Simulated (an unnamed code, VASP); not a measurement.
This is a calculation of Co for the unnamed code.

input.yaml

```yaml
crystal:
  lattice:
    - [2.4873648738, 0.0, 0.0]
    - [-1.2436824369, 2.1541211692, 0.0]
    - [0.0, 0.0, 4.0632895034]
  atoms:
    - { symbol: Co, position: [0.3333333333, 0.6666666667, 0.740139], spin: 1.5 }
    - { symbol: Co, position: [0.6666666667, 0.3333333333, 0.259861], spin: 1.5 }
hamiltonian:
  xc: pbe
  pseudopotentials: { kind: paw }
magnetization:
  spin_polarized: true
  initial_magnetization: 3.0
  spin_locking: { lock_magnetization: hard }
kpoints:
  mp_grid: { grid: [10, 10, 6] }
scf:
  occupations: { method: fermi_dirac, width: 0.05 }
  lower_state_search: "off"
output:
  forces: true
  stress: true
  eigenvalues: true
```

Potentials or basis: unnamed-code PAW.

Launch:

```console
$ dft run input.yaml --threads 2 --pin off --max-ram 5632MiB --backend cpu --events-out ev --progress --plain --runs-dir out
```

Question: Translate it to VASP 6.6.1. Potentials there: VASP PAW PBE potentials, release 64 (Co_sv).

Answer: As run (the cutoff follows the program's own potentials):

The input INCAR:

```
SYSTEM = Co
  ALGO = Normal
  EDIFF = 1E-6
  ENCUT = 690
  GGA = PE
  GGA_COMPAT = .FALSE.
  ISIF = 2
  ISMEAR = -1
  ISPIN = 2
  LASPH = .TRUE.
  LCHARG = .FALSE.
  LMAXMIX = 4
  LORBIT = 11
  LREAL = .FALSE.
  LWAVE = .FALSE.
  MAGMOM = 1.5 1.5
  NBANDS = 28
  NELM = 200
  NUPDOWN = 3.0
  PREC = Accurate
  SIGMA = 0.05
```

Contents of KPOINTS:

```
k-points
0
G
  10 10 6
  0 0 0
```

The input POSCAR:

```
Co
1.0
    2.4873648738      0.0000000000      0.0000000000
   -1.2436824369      2.1541211692      0.0000000000
    0.0000000000      0.0000000000      4.0632895034
Co
2
Direct
    0.3333333333      0.6666666667      0.7401390000
    0.6666666667      0.3333333333      0.2598610000
```

Potentials or basis: VASP PAW PBE potentials, release 64 (Co_sv).

Run with:

```console
$ cat potpaw_PBE.64/Co_sv/POTCAR > POTCAR
$ mpirun -np 1 vasp_std > vasp.out
```

Both were run:

|  | VASP | unnamed code | unnamed code less VASP |
| --- | --- | --- | --- |
| pressure (GPa) | -3.4 | -1.4 | +1.99 |
| traceless stress, the component that is largest in VASP (GPa) | -1.81 | -1.83 | -0.015 |
| rms of the force components (eV/Å) | 0.318 | 0.319 | +0.0013 |
| net moment per atom (μB) | 1.50 | 1.50 | 0.000 |
| size of the moment on the site where the two differ most (μB) | 1.58 | 1.58 | +0.004 |

Site moments also hang on the region over which each program counts them. Atom by atom the forces differ by 0.001 eV/Å (rms over components).

How long it took:

|  | unnamed code | VASP |
| --- | --- | --- |
| wall time | 2.9 s | not given |
| run on | 2 threads | 1 core |
| processor | Arm Neoverse V1 | Intel Xeon Platinum 8375C (Ice Lake) |
| launch command | `dft run input.yaml --threads 2 --pin off --max-ram 5632MiB --backend cpu --events-out ev --progress --plain --runs-dir out` | `mpirun -np 1 vasp_std > vasp.out` |

Each time is that of a single run on a shared host, so it is rough. A run may also have computed things that aren't shown. The unnamed code was a development build. These times show the scale of the cost.
